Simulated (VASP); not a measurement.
Set up this calculation in VASP 6.6.1, as the native input.

```
Task                   : single point
Functional             : PBE
Potentials or basis    : VASP PAW PBE potentials, release 64 (Hf_pv, N)
Cutoff                 : 600 eV
k mesh                 : 8 × 8 × 8
Occupations            : gaussian, width 0.1 eV
Spin                   : no spin polarisation
Dipole correction      : no
Further INCAR settings : ALGO = Normal; EDIFF = 1e-06; NBANDS = 14
```

The structure of HfN lies in POSCAR:

```
HfN
1.0
    0.0000000000      2.2749329742      2.2749329742
    2.2749329742      0.0000000000      2.2749329742
    2.2749329742      2.2749329742      0.0000000000
Hf N
1 1
Direct
    0.0000000000      0.0000000000      0.0000000000
    0.5000000000      0.5000000000      0.5000000000
```

One way to write it, as run:

INCAR

```
SYSTEM = HfN
ALGO = Normal
EDIFF = 1E-6
ENCUT = 600
GGA = PE
GGA_COMPAT = .FALSE.
ISIF = 2
ISMEAR = 0
LASPH = .TRUE.
LCHARG = .FALSE.
LREAL = .FALSE.
LWAVE = .FALSE.
NBANDS = 14
NELM = 120
PREC = Accurate
SIGMA = 0.1
```

KPOINTS

```
k-points
0
G
  8 8 8
  0 0 0
```

Potentials or basis: VASP PAW PBE potentials, release 64 (Hf_pv, N).

Launch:

```bash
$ cat potpaw_PBE.64/Hf_pv/POTCAR potpaw_PBE.64/N/POTCAR > POTCAR
$ mpirun -np 1 vasp_std > vasp.out
```

Results of the run:

- Pressure: -2.6 GPa
- Band gap on the k mesh: zero (an odd number of electrons rules out a gap without spin polarisation)

Caveat: spin-orbit coupling is left out, which moves the levels of the heavy elements; an odd number of electrons without spin polarisation forces a metal; a magnetic or distorted state may lie lower.

It took 26 s on 1 thread of Intel Xeon 8481C, with other jobs on the host, peak memory 0.17 GiB.
